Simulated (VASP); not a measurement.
# Zr2N (P4_2/mnm) in VASP: further runs, part 2 of 2

VASP 6.6.1.

## Step 4: Vibrations by perturbation theory, LDA

This run uses another cell than the first one, of 15.18 Å³/atom.

The input, INCAR:

```
ALGO = Normal
EDIFF = 1E-8
ENCUT = 520
IBRION = 8
ISIF = 2
ISMEAR = -1
KPAR = 4
LASPH = T
LCHARG = F
LREAL = F
LWAVE = F
NELM = 100
NSW = 1
PREC = Accurate
SIGMA = 0.15
```

The input, KPOINTS:

```
k-points
0
Gamma
  8 8 12
```

The input, POSCAR:

```
Zr2N
1.0
    5.3047299014      0.0000000000      0.0000000000
    0.0000000000      5.3047299014      0.0000000000
    0.0000000000      0.0000000000      3.2365342493
Zr N
4 2
Direct
    0.2954605167      0.2954605167      0.0000000000
    0.7045394833      0.7045394833      0.0000000000
    0.7954605167      0.2045394833      0.5000000000
    0.2045394833      0.7954605167      0.5000000000
    0.0000000000      0.0000000000      0.0000000000
    0.5000000000      0.5000000000      0.5000000000
```

Potentials or basis: VASP PAW LDA potentials, release 64 (Zr_sv, N).

The run is started by

```
$ cat potpaw_LDA.64/Zr_sv/POTCAR potpaw_LDA.64/N/POTCAR > POTCAR
$ mpirun -np 4 vasp_std > vasp.out
```

OUTCAR:

```text
EDIFF = 1E-8
   ENCUT = 520
   IBRION = 8
   ISIF = 2
   ISMEAR = -1
   LASPH = T
   LREAL = F
   NELM = 100
   NSW = 1
   PREC = Accurate

 ion  position               nearest neighbor table
   1  0.295  0.295  0.000-   5 2.22   6 2.23   6 2.23   2 3.07   4 3.14   3 3.14   4 3.14   3 3.14
                             4 3.14   4 3.14   3 3.14   3 3.14   2 3.81   2 3.81
   2  0.705  0.705  0.000-   5 2.22   6 2.23   6 2.23   1 3.07   4 3.14   3 3.14   4 3.14   3 3.14
                             3 3.14   3 3.14   4 3.14   4 3.14   1 3.81   1 3.81
   3  0.795  0.205  0.500-   6 2.22   5 2.23   5 2.23   4 3.07   1 3.14   1 3.14   2 3.14   2 3.14
                             2 3.14   2 3.14   1 3.14   1 3.14   4 3.81   4 3.81
   4  0.205  0.795  0.500-   6 2.22   5 2.23   5 2.23   3 3.07   1 3.14   1 3.14   2 3.14   2 3.14
                             1 3.14   1 3.14   2 3.14   2 3.14   3 3.81   3 3.81
   5  0.000  0.000  0.000-   1 2.22   2 2.22   3 2.23   4 2.23   3 2.23   4 2.23
   6  0.500  0.500  0.500-   3 2.22   4 2.22   1 2.23   2 2.23   1 2.23   2 2.23

  LATTYP: Found a simple tetragonal cell.
[... 1177 lines left out ...]
  5Z     0.000000    0.000000    1.673541    0.000000    0.000000    1.673541    0.000000    0.000000    6.211639    0.000000    0.000000    6.211639    0.000000    0.000000  -15.369851    0.000000    0.000000   -0.400509
  6X     2.265211    1.231398    0.000000    2.265211    1.231398    0.000000    4.063070   -2.144845    0.000000    4.063070   -2.144845    0.000000    1.006992   -0.001399    0.000000  -13.663555    1.828291    0.000000
  6Y     1.231398    2.265211    0.000000    1.231398    2.265211    0.000000   -2.144845    4.063070    0.000000   -2.144845    4.063070    0.000000   -0.001399    1.006992    0.000000    1.828291  -13.663555    0.000000
  6Z     0.000000    0.000000    6.211639    0.000000    0.000000    6.211639    0.000000    0.000000    1.673541    0.000000    0.000000    1.673541    0.000000    0.000000   -0.400509    0.000000    0.000000  -15.369851

 Eigenvectors and eigenvalues of the dynamical matrix
 ----------------------------------------------------

   1 f  =   17.215764 THz   108.169835 2PiTHz  574.256073 cm-1    71.198647 meV
             X         Y         Z           dx          dy          dz
      1.567338  1.567338  0.000000    -0.000000    0.000000   -0.133398
      3.737392  3.737392  0.000000    -0.000000    0.000000   -0.133398
      4.219703  1.085027  1.618267    -0.000000    0.000000   -0.133398
      1.085027  4.219703  1.618267    -0.000000    0.000000   -0.133398
      0.000000  0.000000  0.000000    -0.000000    0.000000    0.681476
      2.652365  2.652365  1.618267     0.000000   -0.000000    0.681476
[... 145 lines left out ...]
  18 f/i=    0.007299 THz     0.045860 2PiTHz    0.243464 cm-1     0.030186 meV
             X         Y         Z           dx          dy          dz
      1.567338  1.567338  0.000000     0.267192   -0.401339   -0.000000
      3.737392  3.737392  0.000000     0.267192   -0.401339   -0.000000
      4.219703  1.085027  1.618267     0.266614   -0.400955   -0.000000
      1.085027  4.219703  1.618267     0.266614   -0.400955   -0.000000
      0.000000  0.000000  0.000000     0.104812   -0.157389   -0.000000
      2.652365  2.652365  1.618267     0.104477   -0.157167   -0.000000

--------------------------------------------------------------------------------------------------------

 ELASTIC MODULI CONTR FROM IONIC RELAXATION (kBar)
 Direction    XX          YY          ZZ          XY          YZ          ZX
 --------------------------------------------------------------------------------
 XX        -854.1953    799.8932    -21.0938      0.0000     -0.0000     -0.0000
 YY         799.8932   -854.1953    -21.0938     -0.0000      0.0000      0.0000
 ZZ         -21.0938    -21.0938    -16.3879     -0.0000     -0.0000      0.0000
 XY           0.0000     -0.0000     -0.0000    -28.2787     -0.0000      0.0000
 YZ          -0.0000      0.0000     -0.0000     -0.0000    -77.2564      0.0000
 ZX          -0.0000      0.0000      0.0000      0.0000      0.0000    -72.7977
 --------------------------------------------------------------------------------
```

stdout:

```text
POSCAR found type information on POSCAR ZrN
 POSCAR found :  2 types and       6 ions
 scaLAPACK will be used
 LDA part: xc-table for (Slater(with rela. corr.)+CA(PZ))
 , standard interpolation
 POSCAR, INCAR and KPOINTS ok, starting setup
 FFT: planning ... GRIDC
 FFT: planning ... GRID_SOFT
 FFT: planning ... GRID
 WAVECAR not read
 entering main loop
 Linear response reoptimize wavefunctions to high precision
 Linear response DOF=           4
 Linear response progress:
 first order change of Fermi-energy  -0.49162E-02
 force on displaced ion       1 direction 1 : -13.887  -5.539   0.000
 Linear response progress:
 first order change of Fermi-energy   0.71750E-04
 force on displaced ion       1 direction 3 :   0.008   0.008 -12.091
 Linear response progress:
 first order change of Fermi-energy  -0.82556E-05
 force on displaced ion       5 direction 1 : -13.664  -1.828   0.000
 Linear response progress:
 first order change of Fermi-energy  -0.15007E-03
 force on displaced ion       5 direction 3 :  -0.000   0.000 -15.370
 Linear response finished
```

Run time: 21 min. Hardware: 4 MPI ranks of Intel Xeon Platinum 8488C (Sapphire Rapids), shared host; peak memory 1.3 GiB.

Results:

```
Highest phonon frequency at Γ : 574 cm⁻¹
```

Phonon frequencies in cm⁻¹ (negative: imaginary):
| q point | frequencies |
| --- | --- |
| (0.000, 0.000, 0.000) | 0 0 0 45 183 183 207 210 219 220 220 298 488 488 548 565 565 574 |

Caveat: the cell stands under pressure or tension, which shifts response properties.
